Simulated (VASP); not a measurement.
# SiC (F-43m) in VASP: a series of runs

SiC is run at these levels: PBE; tasks: single point, relaxation of cell and atoms.

All numbers are computed with VASP 6.6.1; they aren't measurements. Logs are shortened: lines on timing, memory, paths and dates and some standing lists are left out, and cuts for length are marked.

## Step 1: The cell of the first run

It takes space group F-43m (No. 216, cubic). Conventional cell: a = 4.381 Å, b = 4.381 Å, c = 4.381 Å, α = 90.00°, β = 90.00°, γ = 90.00°. Si (site symmetry -43m) has 4 C at 1.90 Å within 2.5 Å. C (site symmetry -43m) has 4 Si at 1.90 Å within 2.5 Å.

## Step 2: Single point, PBE

File INCAR:

```
  PREC = Accurate
  ENCUT = 600
  EDIFF = 1E-6
  ISMEAR = 0
  SIGMA = 0.02
  LREAL = F
  LASPH = T
  NELM = 120
  ALGO = Normal
  ISIF = 2
  LWAVE = F
  LCHARG = T
  GGA = PE
  LELF = T
  LVHAR = T
  NBANDS = 11
  GGA_COMPAT = F
```

File KPOINTS:

```
Automatic mesh
0
Gamma
  16 16 16
```

File POSCAR:

```
SiC
1.0
    0.0000000000      2.1903135257      2.1903135257
    2.1903135257      0.0000000000      2.1903135257
    2.1903135257      2.1903135257      0.0000000000
Si C
1 1
Direct
    0.0000000000      0.0000000000      0.0000000000
    0.2500000000      0.2500000000      0.2500000000
```

Potentials or basis: VASP PAW PBE potentials, release 64 (Si, C).

Command:

```bash
> cat potpaw_PBE.64/Si/POTCAR potpaw_PBE.64/C/POTCAR > POTCAR
> mpirun -np 1 vasp_std > vasp.out
```

OUTCAR:

```text
PREC = Accurate
   ENCUT = 600
   EDIFF = 1E-6
   ISMEAR = 0
   LREAL = F
   LASPH = T
   NELM = 120
   ISIF = 2
   GGA = PE

 ion  position               nearest neighbor table
   1  0.000  0.000  0.000-   2 1.90   2 1.90   2 1.90   2 1.90
   2  0.250  0.250  0.250-   1 1.90   1 1.90   1 1.90   1 1.90

  LATTYP: Found a face centered cubic cell.
 ALAT       =     4.3806270514

  Lattice vectors:

 A1 = (   0.0000000000,   2.1903135257,   2.1903135257)
 A2 = (   2.1903135257,   0.0000000000,   2.1903135257)
 A3 = (   2.1903135257,   2.1903135257,   0.0000000000)

Analysis of symmetry for initial positions (statically):
=====================================================================
 Subroutine PRICEL returns:
 Original cell was already a primitive cell.

 Routine SETGRP: Setting up the symmetry group for a
 face centered cubic supercell.

 Subroutine GETGRP returns: Found 24 space group operations
 (whereof 24 operations were pure point group operations)
 out of a pool of 48 trial point group operations.

The static configuration has the point symmetry T_d .

Analysis of symmetry for dynamics (positions and initial velocities):
=====================================================================
 Subroutine PRICEL returns:
 Original cell was already a primitive cell.

 Routine SETGRP: Setting up the symmetry group for a
 face centered cubic supercell.

 Subroutine GETGRP returns: Found 24 space group operations
 (whereof 24 operations were pure point group operations)
 out of a pool of 48 trial point group operations.

The dynamic configuration has the point symmetry T_d .

 Subroutine INISYM returns: Found 24 space group operations
 (whereof 24 operations are pure point group operations),
 and found     1 'primitive' translations

----------------------------------------------------------------------------------------

                                     Primitive cell

  volume of cell :      21.0159

  direct lattice vectors                    reciprocal lattice vectors
     0.000000000  2.190313526  2.190313526    -0.228277821  0.228277821  0.228277821
     2.190313526  0.000000000  2.190313526     0.228277821 -0.228277821  0.228277821
     2.190313526  2.190313526  0.000000000     0.228277821  0.228277821 -0.228277821

  length of vectors
     3.097571094  3.097571094  3.097571094     0.395388785  0.395388785  0.395388785

  position of ions in fractional coordinates (direct lattice)
     0.000000000  0.000000000  0.000000000
     0.250000000  0.250000000  0.250000000

  ion indices of the primitive-cell ions
   primitive index   ion index
                 1           1
                 2           2

----------------------------------------------------------------------------------------

 KPOINTS: Automatic mesh

Automatic generation of k-mesh.
 Grid dimensions read from file:
 generate k-points for:   16   16   16

 Generating k-lattice:

  Cartesian coordinates                     Fractional coordinates (reciprocal lattice)
    -0.014267364  0.014267364  0.014267364     0.062500000  0.000000000  0.000000000
     0.014267364 -0.014267364  0.014267364     0.000000000  0.062500000  0.000000000
     0.014267364  0.014267364 -0.014267364     0.000000000  0.000000000  0.062500000

  Length of vectors
     0.024711799  0.024711799  0.024711799

  Shift w.r.t. Gamma in fractional coordinates (k-lattice)
     0.000000000  0.000000000  0.000000000

 Subroutine IBZKPT returns following result:
 ===========================================

 Found    145 irreducible k-points:

 Following reciprocal coordinates:
            Coordinates               Weight
  0.000000  0.000000  0.000000      1.000000
  0.062500  0.000000  0.000000      8.000000
  0.125000  0.000000  0.000000      8.000000
  0.187500  0.000000  0.000000      8.000000
  0.250000  0.000000  0.000000      8.000000
  0.312500  0.000000  0.000000      8.000000
[... 16 lines left out ...]
 -0.125000  0.062500  0.000000     24.000000
 -0.062500  0.062500  0.000000     12.000000
 [... further k-points ...]
   k-points           NKPTS =    145   k-points in BZ     NKDIM =    145   number of bands    NBANDS=     11
   number of dos      NEDOS =    301   number of ions     NIONS =      2
   total plane-waves  NPLWV =  21952
   dimension x,y,z NGX =    28 NGY =   28 NGZ =   28
   dimension x,y,z NGXF=    56 NGYF=   56 NGZF=   56
   ions per type =               1   1
   NGX,Y,Z   is equivalent  to a cutoff of  15.03, 15.03, 15.03 a.u.
   NGXF,Y,Z  is equivalent  to a cutoff of  30.06, 30.06, 30.06 a.u.
 SYSTEM =  unknown system
   PREC   = accura    normal or accurate (medium, high low for compatibility)
   ISTART =      0    job   : 0-new  1-cont  2-samecut
   ICHARG =      2    charge: 1-file 2-atom 10-const
   ISPIN  =      1    spin polarized calculation?
   LNONCOLLINEAR =      F non collinear calculations
   LSORBIT =      F    spin-orbit coupling
   LASPH  =      T    aspherical Exc in radial PAW
   ENCUT  =  600.0 eV  44.10 Ry    6.64 a.u.   6.19  6.19  6.19*2*pi/ulx,y,z
   NELM   =    120;   NELMIN=  2; NELMDL= -5     # of ELM steps
   EDIFF  = 0.1E-05   stopping-criterion for ELM
   LREAL  =      F    real-space projection
   EDIFFG = 0.1E-04   stopping-criterion for IOM
   NSW    =      0    number of steps for IOM
   IBRION =     -1    ionic relax: 0-MD 1-quasi-New 2-CG
   NFREE  =      0    steps in history (QN), initial steepest desc. (CG)
   ISIF   =      2    stress and relaxation
   ISYM   =      2    0-nonsym 1-usesym 2-fastsym
   POTIM  = 0.5000    time-step for ionic-motion
   TEBEG  =    0.0;   TEEND  =   0.0 temperature during run
   PSTRESS=    0.0 pullay stress
   NELECT =       8.0000    total number of electrons
   NUPDOWN=      -1.0000    fix difference up-down
   EMIN   =  10.00;   EMAX   =-10.00  energy-range for DOS
   EFERMI =   0.00;   METHOD = LEGACY
   ISMEAR =     0;   SIGMA  =   0.02  broadening in eV -4-tet -1-fermi 0-gaus
   EFERMI_NEDOS =   21; number of points for ismear=-14 and -15
   IALGO  =     38    algorithm
   IMIX   =      4    mixing-type and parameters
     AMIX     =   0.40;   BMIX     =  1.00
     AMIX_MAG =   1.60;   BMIX_MAG =  1.00
  volume/ion in A,a.u.               =      10.51        70.91
  Fermi-wavevector in a.u.,A,eV,Ry     =   1.186466  2.242095 19.152935  1.407701
  Thomas-Fermi vector in A             =   2.322638
   LORBIT       =      0    0 simple, 1 ext, 2 COOP (PROOUT), +10 PAW based schemes
   GGA     = PE    functional components
   LHFCALC =     F    Hartree Fock is set to
   AEXX    =    0.0000 exact exchange contribution
   IVDW    =     0    specifies the selected vdW correction
   LEPSILON=     F    determine dielectric tensor
   LRPA    =     F    only Hartree local field effects (RPA)
 non-spin polarized calculation
 Gauss-broadening in eV      SIGMA  =   0.02
  energy-cutoff  :      600.00
  volume of cell :       21.02
 maximum number of plane-waves:       725
 NGX is ok and might be reduce to    28

 number of electron       8.0000000 magnetization

 Free energy of the ion-electron system (eV)
  ---------------------------------------------------
  ext. energy  EPLUGINS =         0.00000000
  ---------------------------------------------------
  free energy    TOTEN  =       -15.06233045 eV

  energy without entropy =      -15.06233045  energy(sigma->0) =      -15.06233045

 E-fermi :   8.0173     XC(G=0): -11.2885

 val. band max:        7.9326673867   @ k =   0.0000   0.0000   0.0000
 cond. band min:       9.3044008418   @ k =   0.5000   0.5000   0.0000
 fundamental gap:      1.3717334551
 Fermi energy:         8.0172876296

 k-point     1 :       0.0000    0.0000    0.0000
  band No.  band energies     occupation
      1      -7.3490      2.00000
      2       7.9327      2.00000
      3       7.9327      2.00000
      4       7.9327      2.00000
      5      13.9842      0.00000
      6      15.1337      0.00000
      7      15.1337      0.00000
      8      15.1337      0.00000
      9      22.3498      0.00000
     10      22.3498      0.00000
     11      24.1738      0.00000

 k-point     2 :       0.0625    0.0000    0.0000
  band No.  band energies     occupation
      1      -7.2734      2.00000
      2       7.5072      2.00000
      3       7.8783      2.00000
      4       7.8783      2.00000
      5      14.1663      0.00000
      6      15.1876      0.00000
      7      15.2355      0.00000
      8      15.2355      0.00000
      9      21.8714      0.00000
     10      21.8714      0.00000
     11      24.2491      0.00000

 k-point     3 :       0.1250    0.0000    0.0000
  band No.  band energies     occupation
      1      -7.0480      2.00000
      2       6.4534      2.00000
      3       7.7325      2.00000
      4       7.7325      2.00000
      5      14.2556      0.00000
      6      15.4824      0.00000
      7      15.4824      0.00000
      8      15.6300      0.00000
      9      21.1472      0.00000
     10      21.1472      0.00000
     11      23.8649      0.00000

 k-point     4 :       0.1875    0.0000    0.0000
  band No.  band energies     occupation
      1      -6.6769      2.00000
      2       5.1064      2.00000
      3       7.5355      2.00000
      4       7.5355      2.00000
      5      14.0521      0.00000
      6      15.7113      0.00000
      7      15.7113      0.00000
      8      16.4123      0.00000
      9      20.7664      0.00000
     10      20.7664      0.00000
     11      23.2984      0.00000
[... 239 lines left out ...]
 k-point    22 :      -0.1875    0.0625    0.0000
  band No.  band energies     occupation
      1      -6.4566      2.00000
      2       4.6317      2.00000
      3       6.9199      2.00000
      4       7.6535      2.00000
      5      14.2042      0.00000
      6      15.6138      0.00000
      7      15.7153      0.00000
      8      16.7482      0.00000
      9      19.9437      0.00000
     10      21.4204      0.00000
     11      23.8516      0.00000

 k-point    23 :      -0.1250    0.0625    0.0000
  band No.  band energies     occupation
      1      -6.8738      2.00000
      2       5.9716      2.00000
      3       7.1924      2.00000
      4       7.8244      2.00000
      5      14.4408      0.00000
      6      15.3081      0.00000
      7      15.4405      0.00000
      8      16.2805      0.00000
      9      20.2063      0.00000
     10      21.3890      0.00000
     11      24.3864      0.00000

 k-point    24 :      -0.0625    0.0625    0.0000
  band No.  band energies     occupation
      1      -7.1479      2.00000
      2       7.0228      2.00000
      3       7.5300      2.00000
      4       7.9090      2.00000
      5      14.3907      0.00000
      6      15.0702      0.00000
      7      15.2588      0.00000
      8      15.7399      0.00000
      9      20.9367      0.00000
     10      21.7740      0.00000
     11      24.6275      0.00000

 [... further k-points ...]
[... 5 lines left out ...]
  --------------------------------------------------------------------------------------
  -------------------------------------------------------------------------------------
  Total       -0.0412351     -0.0412351     -0.0412351      0.0000000      0.0000000      0.0000000
  in kB       -3.1436114     -3.1436114     -3.1436114      0.0000000      0.0000000      0.0000000
  external PRESSURE =      -3.1436114 kB  Pullay stress =       0.0000000 kB

 VOLUME and BASIS-vectors are now :
 -----------------------------------------------------------------------------
  energy-cutoff  :      600.00
  volume of cell :       21.02
      direct lattice vectors                 reciprocal lattice vectors
     0.000000000  2.190313526  2.190313526    -0.228277821  0.228277821  0.228277821
     2.190313526  0.000000000  2.190313526     0.228277821 -0.228277821  0.228277821
     2.190313526  2.190313526  0.000000000     0.228277821  0.228277821 -0.228277821

 POSITION                                       TOTAL-FORCE (eV/Angst)
 -----------------------------------------------------------------------------------
      0.00000      0.00000      0.00000         0.000000     -0.000000      0.000000
      1.09516      1.09516      1.09516        -0.000000      0.000000     -0.000000
 -----------------------------------------------------------------------------------
    total drift:                               -0.000000     -0.000000     -0.000000

  FREE ENERGIE OF THE ION-ELECTRON SYSTEM (eV)
  ---------------------------------------------------
  free  energy   TOTEN  =       -15.0623304517 eV

  energy  without entropy=      -15.0623304517  energy(sigma->0) =      -15.06233045
```

It took 35 s on 1 thread of Intel Xeon (Emerald Rapids), shared host; peak memory 0.18 GiB.

What came out:

| Quantity | Value |
| --- | --- |
| Free energy | -15.0623 eV |
| Pressure | -0.3 GPa |
| Band gap on the k mesh | 1.37 eV (least direct gap 4.53 eV) |

Levels at points of the mesh, in eV from the valence-band top:
| k point | band 2 | band 3 | band 4 | band 5 | band 6 | band 7 |
| --- | --- | --- | --- | --- | --- | --- |
| (0.00, 0.00, 0.00) | 0.00 | 0.00 | 0.00 | 6.05 | 7.20 | 7.20 |
| (0.50, 0.00, 0.00) | -8.45 | -1.05 | -1.05 | 5.29 | 7.17 | 7.17 |
| (0.50, 0.50, 0.00) | -7.75 | -3.15 | -3.15 | 1.37 | 4.27 | 13.85 |

(Continued in part 2 of 2.)
